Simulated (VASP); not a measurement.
# Sb in VASP: further runs

Runs on Sb. Level: PBEsol. Tasks: electric field gradients.

Everything below comes from runs of VASP 6.6.1. Logs are shortened: lines on timing, memory, paths and dates and some standing lists are left out, and cuts for length are marked.

**1. The cell of the first run**

The structure is trigonal, space group R-3m (No. 166). The conventional cell has a = 4.514 Å, b = 4.514 Å, c = 5.364 Å, α = 90.00°, β = 90.00°, γ = 120.00°. Sb (site symmetry -3m) has 6 Sb at 3.16 Å within 4.2 Å.

**2. Electric field gradients, PBEsol (equal xy, yz and zx shear strains of -2 %)**

INCAR reads:

```
SYSTEM = Sb
ALGO = Normal
EDIFF = 1E-8
ENCUT = 400
GGA = PS
GGA_COMPAT = .FALSE.
ISIF = 2
ISMEAR = -1
LASPH = .TRUE.
LCHARG = .FALSE.
LEFG = .TRUE.
LREAL = .FALSE.
LWAVE = .FALSE.
NBANDS = 8
NELM = 120
PREC = Accurate
SIGMA = 0.08
```

KPOINTS reads:

```
k-points
0
G
  12 12 12
  0 0 0
```

POSCAR reads:

```
Sb
1.0
    3.1600000000     -0.0316000000     -0.0316000000
   -0.0316000000      3.1600000000     -0.0316000000
   -0.0316000000     -0.0316000000      3.1600000000
Sb
1
Direct
    0.0000000000      0.0000000000      0.0000000000
```

Potentials or basis: VASP PAW PBE potentials, release 64 (Sb).

Started as:

```sh
$ cat potpaw_PBE.64/Sb/POTCAR > POTCAR
$ mpirun -np 1 vasp_std > vasp.out
```

OUTCAR:

```text
SYSTEM = Sb
   EDIFF = 1E-8
   ENCUT = 400
   GGA = PS
   ISIF = 2
   ISMEAR = -1
   LASPH = .TRUE.
   LREAL = .FALSE.
   NELM = 120
   PREC = Accurate

 ion  position               nearest neighbor table
   1  0.000  0.000  0.000-

  LATTYP: Found a trigonal (rhomboedric) cell.
 ALAT       =     3.1603159842
 COS(alpha) =    -0.0198960208

  Lattice vectors:

 A1 = (   3.1600000000,  -0.0316000000,  -0.0316000000)
 A2 = (  -0.0316000000,   3.1600000000,  -0.0316000000)
 A3 = (  -0.0316000000,  -0.0316000000,   3.1600000000)

Analysis of symmetry for initial positions (statically):
=====================================================================
 Subroutine PRICEL returns:
 Original cell was already a primitive cell.

 Routine SETGRP: Setting up the symmetry group for a
 trigonal (rhombohedral) supercell.

 Subroutine GETGRP returns: Found 12 space group operations
 (whereof 12 operations were pure point group operations)
 out of a pool of 12 trial point group operations.

The static configuration has the point symmetry D_3d.

Analysis of symmetry for dynamics (positions and initial velocities):
=====================================================================
 Subroutine PRICEL returns:
 Original cell was already a primitive cell.

 Routine SETGRP: Setting up the symmetry group for a
 trigonal (rhombohedral) supercell.

 Subroutine GETGRP returns: Found 12 space group operations
 (whereof 12 operations were pure point group operations)
 out of a pool of 12 trial point group operations.

The dynamic configuration has the point symmetry D_3d.

 Subroutine INISYM returns: Found 12 space group operations
 (whereof 12 operations are pure point group operations),
 and found     1 'primitive' translations

----------------------------------------------------------------------------------------

                                     Primitive cell

  volume of cell :      31.5450

  direct lattice vectors                    reciprocal lattice vectors
     3.160000000 -0.031600000 -0.031600000     0.316519640  0.003197168  0.003197168
    -0.031600000  3.160000000 -0.031600000     0.003197168  0.316519640  0.003197168
    -0.031600000 -0.031600000  3.160000000     0.003197168  0.003197168  0.316519640

  length of vectors
     3.160315984  3.160315984  3.160315984     0.316551933  0.316551933  0.316551933

  position of ions in fractional coordinates (direct lattice)
     0.000000000  0.000000000  0.000000000

  ion indices of the primitive-cell ions
   primitive index   ion index
                 1           1

----------------------------------------------------------------------------------------

 KPOINTS: k-points

Automatic generation of k-mesh.
 Grid dimensions read from file:
 generate k-points for:   12   12   12

 Generating k-lattice:

  Cartesian coordinates                     Fractional coordinates (reciprocal lattice)
     0.026376637  0.000266431  0.000266431     0.083333333 -0.000000000 -0.000000000
     0.000266431  0.026376637  0.000266431    -0.000000000  0.083333333 -0.000000000
     0.000266431  0.000266431  0.026376637    -0.000000000 -0.000000000  0.083333333

  Length of vectors
     0.026379328  0.026379328  0.026379328

  Shift w.r.t. Gamma in fractional coordinates (k-lattice)
     0.000000000  0.000000000  0.000000000

 Subroutine IBZKPT returns following result:
 ===========================================

 Found    189 irreducible k-points:

 Following reciprocal coordinates:
            Coordinates               Weight
  0.000000  0.000000  0.000000      1.000000
  0.083333  0.000000  0.000000      6.000000
  0.166667 -0.000000 -0.000000      6.000000
  0.250000  0.000000  0.000000      6.000000
  0.333333 -0.000000  0.000000      6.000000
  0.416667 -0.000000  0.000000      6.000000
[... 16 lines left out ...]
  0.500000  0.166667  0.000000     12.000000
 -0.416667  0.166667  0.000000     12.000000
 [... further k-points ...]
   k-points           NKPTS =    189   k-points in BZ     NKDIM =    189   number of bands    NBANDS=      8
   number of dos      NEDOS =    301   number of ions     NIONS =      1
   total plane-waves  NPLWV =  13824
   dimension x,y,z NGX =    24 NGY =   24 NGZ =   24
   dimension x,y,z NGXF=    48 NGYF=   48 NGZF=   48
   ions per type =               1
   NGX,Y,Z   is equivalent  to a cutoff of  12.63, 12.63, 12.63 a.u.
   NGXF,Y,Z  is equivalent  to a cutoff of  25.25, 25.25, 25.25 a.u.
 SYSTEM =  Sb
   PREC   = accura    normal or accurate (medium, high low for compatibility)
   ISTART =      0    job   : 0-new  1-cont  2-samecut
   ICHARG =      2    charge: 1-file 2-atom 10-const
   ISPIN  =      1    spin polarized calculation?
   LNONCOLLINEAR =      F non collinear calculations
   LSORBIT =      F    spin-orbit coupling
   LASPH  =      T    aspherical Exc in radial PAW
   ENCUT  =  400.0 eV  29.40 Ry    5.42 a.u.   5.15  5.15  5.15*2*pi/ulx,y,z
   NELM   =    120;   NELMIN=  2; NELMDL= -5     # of ELM steps
   EDIFF  = 0.1E-07   stopping-criterion for ELM
   LREAL  =      F    real-space projection
   EDIFFG = 0.1E-06   stopping-criterion for IOM
   NSW    =      0    number of steps for IOM
   IBRION =     -1    ionic relax: 0-MD 1-quasi-New 2-CG
   NFREE  =      0    steps in history (QN), initial steepest desc. (CG)
   ISIF   =      2    stress and relaxation
   ISYM   =      2    0-nonsym 1-usesym 2-fastsym
   POTIM  = 0.5000    time-step for ionic-motion
   TEBEG  =    0.0;   TEEND  =   0.0 temperature during run
   PSTRESS=    0.0 pullay stress
   NELECT =       5.0000    total number of electrons
   NUPDOWN=      -1.0000    fix difference up-down
   EMIN   =  10.00;   EMAX   =-10.00  energy-range for DOS
   EFERMI =   0.00;   METHOD = LEGACY
   ISMEAR =    -1;   SIGMA  =   0.08  broadening in eV -4-tet -1-fermi 0-gaus
   EFERMI_NEDOS =   21; number of points for ismear=-14 and -15
   IALGO  =     38    algorithm
   IMIX   =      4    mixing-type and parameters
     AMIX     =   0.40;   BMIX     =  1.00
     AMIX_MAG =   1.60;   BMIX_MAG =  1.00
  volume/ion in A,a.u.               =      31.54       212.88
  Fermi-wavevector in a.u.,A,eV,Ry     =   0.885975  1.674250 10.679917  0.784952
  Thomas-Fermi vector in A             =   2.007080
   LORBIT       =      0    0 simple, 1 ext, 2 COOP (PROOUT), +10 PAW based schemes
   GGA     = PS    functional components
   LHFCALC =     F    Hartree Fock is set to
   AEXX    =    0.0000 exact exchange contribution
   IVDW    =     0    specifies the selected vdW correction
   LEPSILON=     F    determine dielectric tensor
   LRPA    =     F    only Hartree local field effects (RPA)
 non-spin polarized calculation
  energy-cutoff  :      400.00
  volume of cell :       31.54
 maximum number of plane-waves:       591
 NGX is ok and might be reduce to    24

 number of electron       5.0000001 magnetization

 Free energy of the ion-electron system (eV)
  ---------------------------------------------------
  ext. energy  EPLUGINS =         0.00000000
  ---------------------------------------------------
  free energy    TOTEN  =        -4.48226430 eV

  energy without entropy =       -4.46662233  energy(sigma->0) =       -4.47444332

 E-fermi :   6.3664     XC(G=0):  -9.5211

 val. band max:        6.3632134135   @ k =  -0.2500   0.3333   0.2500
 cond. band min:       6.3738311843   @ k =   0.5000   0.3333   0.3333
 fundamental gap:      0.0106177707
 Fermi energy:         6.3663745129

 k-point     1 :       0.0000    0.0000    0.0000
  band No.  band energies     occupation
      1      -5.6798      2.00000
      2       9.3368      0.00000
      3       9.4711      0.00000
      4       9.4711      0.00000
      5      13.2035      0.00000
      6      13.2035      0.00000
      7      14.1038      0.00000
      8      23.6524      0.00000

 k-point     2 :       0.0833    0.0000    0.0000
  band No.  band energies     occupation
      1      -5.5849      2.00000
      2       8.2887      0.00000
      3       9.4754      0.00000
      4       9.5625      0.00000
      5      13.2820      0.00000
      6      13.7405      0.00000
      7      14.9252      0.00000
      8      22.7246      0.00000
[... 221 lines left out ...]
 k-point    23 :       0.5000    0.1667    0.0000
  band No.  band energies     occupation
      1      -3.0732      2.00000
      2       1.4413      2.00000
      3       8.3672      0.00000
      4      11.6053      0.00000
      5      13.2546      0.00000
      6      16.2764      0.00000
      7      17.6182      0.00000
      8      17.9423      0.00000

 k-point    24 :      -0.4167    0.1667    0.0000
  band No.  band energies     occupation
      1      -3.3566      2.00000
      2       1.9616      2.00000
      3       8.2282      0.00000
      4      11.4257      0.00000
      5      13.4855      0.00000
      6      15.8265      0.00000
      7      17.9508      0.00000
      8      18.4109      0.00000

 [... further k-points ...]

------------------------ aborting loop because EDIFF is reached ----------------------------------------

  FORCE on cell =-STRESS in cart. coord.  units (eV):
  Direction    XX          YY          ZZ          XY          YZ          ZX
  --------------------------------------------------------------------------------------
  -------------------------------------------------------------------------------------
  Total       -0.9041259     -0.9041259     -0.9041259      0.0475779      0.0475779      0.0475779
  in kB      -45.9207962    -45.9207962    -45.9207962      2.4164949      2.4164949      2.4164949
  external PRESSURE =     -45.9207962 kB  Pullay stress =       0.0000000 kB

 VOLUME and BASIS-vectors are now :
 -----------------------------------------------------------------------------
  energy-cutoff  :      400.00
  volume of cell :       31.54
      direct lattice vectors                 reciprocal lattice vectors
     3.160000000 -0.031600000 -0.031600000     0.316519640  0.003197168  0.003197168
    -0.031600000  3.160000000 -0.031600000     0.003197168  0.316519640  0.003197168
    -0.031600000 -0.031600000  3.160000000     0.003197168  0.003197168  0.316519640

 POSITION                                       TOTAL-FORCE (eV/Angst)
 -----------------------------------------------------------------------------------
      0.00000      0.00000      0.00000         0.000000      0.000000      0.000000
 -----------------------------------------------------------------------------------
    total drift:                                0.000000      0.000000      0.000000

  FREE ENERGIE OF THE ION-ELECTRON SYSTEM (eV)
  ---------------------------------------------------
  free  energy   TOTEN  =        -4.4822643044 eV

  energy  without entropy=       -4.4666223263  energy(sigma->0) =       -4.47444332

 Electric field gradients (V/A^2)
---------------------------------------------------------------------
 ion       V_xx      V_yy      V_zz      V_xy      V_xz      V_yz
---------------------------------------------------------------------
   1       0.000     0.000     0.000    -6.000    -6.000    -6.000
---------------------------------------------------------------------

 Electric field gradients after diagonalization (V/A^2)
 (convention: |V_zz| > |V_xx| > |V_yy|)
----------------------------------------------------------------------
 ion       V_xx      V_yy      V_zz     asymmetry (V_yy - V_xx)/ V_zz
----------------------------------------------------------------------
   1       6.000     6.000   -12.001       0.000
----------------------------------------------------------------------

           NMR quadrupolar parameters

 Cq : quadrupolar parameter    Cq=e*Q*V_zz/h
 eta: asymmetry parameters     (V_yy - V_xx)/ V_zz
 Q  : nuclear electric quadrupole moment in mb (millibarn)
----------------------------------------------------------------------
 ion       Cq(MHz)       eta       Q (mb)
----------------------------------------------------------------------
   1      -0.029       0.000       1.000
----------------------------------------------------------------------
```

It took 29 s on 1 thread of Intel Xeon (Emerald Rapids), shared host; peak memory 0.16 GiB.

What came out:

```
Free energy                             : -4.4823 eV
Pressure                                : -4.6 GPa
Band gap on the k mesh                  : zero (an odd number of electrons rules out a gap without spin polarisation)
Largest electric field gradient by atom : Sb -12.0 V/Å²
```

Electric field gradients, principal values (V/Å²):
```csv
atom,least,middle,greatest (by size)
1 Sb,6.000,6.000,-12.001
```

Caveat: the cell differs from its parent crystal (equal xy, yz and zx shear strains of -2 %); the cell stands under tension; without QUAD_EFG the Cq values of the log hold for a quadrupole moment of 1 mb, not for the nuclei; the PAW data sets were made with another functional, which shifts forces and pressure a little; spin-orbit coupling is left out, which moves the levels of the heavy elements; an odd number of electrons without spin polarisation forces a metal; a magnetic or distorted state may lie lower.

**3. Electric field gradients, PBEsol (equal xy, yz and zx shear strains of +2 %)**

INCAR reads:

```
SYSTEM = Sb
ALGO = Normal ; EDIFF = 1E-8
ENCUT = 400 ; GGA = PS
GGA_COMPAT = .FALSE. ; ISIF = 2
ISMEAR = -1 ; LASPH = .TRUE.
LCHARG = .FALSE. ; LEFG = .TRUE.
LREAL = .FALSE. ; LWAVE = .FALSE.
NBANDS = 8 ; NELM = 120
PREC = Accurate ; SIGMA = 0.08
```

KPOINTS is that of step 2.

POSCAR reads:

```
Sb
1.0
    3.1600000000      0.0316000000      0.0316000000
    0.0316000000      3.1600000000      0.0316000000
    0.0316000000      0.0316000000      3.1600000000
Sb
1
Direct
    0.0000000000      0.0000000000      0.0000000000
```

Potentials or basis: VASP PAW PBE potentials, release 64 (Sb).

Started as:

```sh
$ cat potpaw_PBE.64/Sb/POTCAR > POTCAR
$ mpirun -np 1 vasp_std > vasp.out
```

OUTCAR:

```text
SYSTEM = Sb
   EDIFF = 1E-8
   ENCUT = 400
   GGA = PS
   ISIF = 2
   ISMEAR = -1
   LASPH = .TRUE.
   LREAL = .FALSE.
   NELM = 120
   PREC = Accurate

 ion  position               nearest neighbor table
   1  0.000  0.000  0.000-

  LATTYP: Found a trigonal (rhomboedric) cell.
 ALAT       =     3.1603159842
 COS(alpha) =     0.0200959808

  Lattice vectors:

 A1 = (   3.1600000000,   0.0316000000,   0.0316000000)
[... 471 lines left out ...]
    total drift:                               -0.000000      0.000000      0.000000

  FREE ENERGIE OF THE ION-ELECTRON SYSTEM (eV)
  ---------------------------------------------------
  free  energy   TOTEN  =        -4.4822686817 eV

  energy  without entropy=       -4.4667207202  energy(sigma->0) =       -4.47449470

 Electric field gradients (V/A^2)
---------------------------------------------------------------------
 ion       V_xx      V_yy      V_zz      V_xy      V_xz      V_yz
---------------------------------------------------------------------
   1       0.000     0.000    -0.000     5.809     5.809     5.809
---------------------------------------------------------------------

 Electric field gradients after diagonalization (V/A^2)
 (convention: |V_zz| > |V_xx| > |V_yy|)
----------------------------------------------------------------------
 ion       V_xx      V_yy      V_zz     asymmetry (V_yy - V_xx)/ V_zz
----------------------------------------------------------------------
   1      -5.809    -5.809    11.619       0.000
----------------------------------------------------------------------

           NMR quadrupolar parameters

 Cq : quadrupolar parameter    Cq=e*Q*V_zz/h
 eta: asymmetry parameters     (V_yy - V_xx)/ V_zz
 Q  : nuclear electric quadrupole moment in mb (millibarn)
----------------------------------------------------------------------
 ion       Cq(MHz)       eta       Q (mb)
----------------------------------------------------------------------
   1       0.028       0.000       1.000
----------------------------------------------------------------------
```

stdout:

```text
POSCAR found type information on POSCAR Sb
 POSCAR found :  1 types and       1 ions
 scaLAPACK will be used
 -----------------------------------------------------------------------------
|                                                                             |
|                                                                             |
|     You enforced a specific xc type in the INCAR file but a different       |
|     I HOPE YOU KNOW WHAT YOU ARE DOING!                                     |
|                                                                             |
 -----------------------------------------------------------------------------

 LDA part: xc-table for (Slater+PW92), standard interpolation
 POSCAR, INCAR and KPOINTS ok, starting setup
 FFT: planning ... GRIDC
 FFT: planning ... GRID_SOFT
 FFT: planning ... GRID
 WAVECAR not read
 entering main loop
ion   1
```

Run time: 17 s. Hardware: 1 thread of Intel Xeon 8481C, shared host; peak memory 0.15 GiB.

What came out:

* Free energy: -4.4823 eV
* Pressure: -4.6 GPa
* Band gap on the k mesh: zero (an odd number of electrons rules out a gap without spin polarisation)
* Largest electric field gradient by atom: Sb +11.6 V/Å²

Electric field gradients, principal values (V/Å²):
```csv
atom,least,middle,greatest (by size)
1 Sb,-5.809,-5.809,11.619
```

Caveat: the cell differs from its parent crystal (equal xy, yz and zx shear strains of +2 %); the cell stands under tension; without QUAD_EFG the Cq values of the log hold for a quadrupole moment of 1 mb, not for the nuclei; the PAW data sets were made with another functional, which shifts forces and pressure a little; spin-orbit coupling is left out, which moves the levels of the heavy elements; an odd number of electrons without spin polarisation forces a metal; a magnetic or distorted state may lie lower.

(Continued in part 2 of 3.)

The gap in the log of VASP goes by the Fermi energy; the results here count the filled bands.